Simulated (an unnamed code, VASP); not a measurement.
**One calculation of SrCl2, two programs**

Contents of INCAR:

```
SYSTEM = SrCl2
PREC = Accurate
ENCUT = 500
EDIFF = 1E-6
ISMEAR = 0
SIGMA = 0.001
LREAL = .False.
LASPH = .True.
NELM = 120
ALGO = Normal
ISIF = 2
LWAVE = .False.
LCHARG = .False.
GGA = PE
NBANDS = 19
GGA_COMPAT = .False.
```

Contents of KPOINTS:

```
Automatic mesh
0
Gamma
  6 6 4
  0 0 0
```

The input POSCAR:

```
SrCl2
1.0
    4.4072489055      0.0000000000      0.0000000000
   -2.2036244528      3.8167895130      0.0000000000
    0.0000000000      0.0000000000      5.5960650195
Sr Cl
1 2
Direct
    0.0000000000      0.0000000000      0.0000000000
    0.3333333333      0.6666666667      0.2486950203
    0.6666666667      0.3333333333      0.7513049797
```

Input for the unnamed code:

```yaml
crystal:
  lattice:
    - [4.4072489055, 0.0, 0.0]
    - [-2.2036244528, 3.816789513, 0.0]
    - [0.0, 0.0, 5.5960650195]
  atoms:
    - { symbol: Sr, position: [0.0, 0.0, 0.0] }
    - { symbol: Cl, position: [0.3333333333, 0.6666666667, 0.2486950203] }
    - { symbol: Cl, position: [0.6666666667, 0.3333333333, 0.7513049797] }
kpoints:
  mp_grid: { grid: [6, 6, 4] }
hamiltonian:
  xc: pbe
scf:
  occupations: { method: gaussian, width: 0.001 }
  n_extra_bands: 4
output:
  forces: true
  stress: true
  eigenvalues: true
```

Alike in both runs: task single point; functional PBE; k mesh 6 × 6 × 4; occupations gaussian, width 0.001 eV; no spin polarisation.

|  | VASP | unnamed code |
| --- | --- | --- |
| version | VASP 6.6.1 | unnamed code |
| potentials or method | VASP PAW PBE potentials, release 64 (Sr_sv, Cl) | plane waves |
| plane-wave cutoff (eV) | 500 | 420 |
| valence electrons in the cell | 24 | 24 |

The unnamed code gave:

```
gap on the k mesh at the Fermi level (eV)                     : 5.16
pressure (GPa)                                                : 1.2
traceless stress, the component that is largest in VASP (GPa) : 0.05
rms of the force components (eV/Å)                            : 0.001
```

Task: What did VASP give for the same quantities?

Result: gap on the k mesh at the Fermi level (eV): 5.16; pressure (GPa): 1.3; traceless stress, the component that is largest in VASP (GPa): 0.02; rms of the force components (eV/Å): 0.011.

Atom by atom the forces differ by 0.010 eV/Å (rms over components).

Run times:

- unnamed code: 1.4 s of wall time on 4 threads of an Arm Neoverse N1, started by `dft run input.yaml --threads 4 --pin off --max-ram 3686MiB --backend cpu --events-out ev --progress --plain --runs-dir out`.

Each time is that of a single run on a host shared with other jobs, which can slow it. A time includes anything else that the run computed. The unnamed code was a development build.
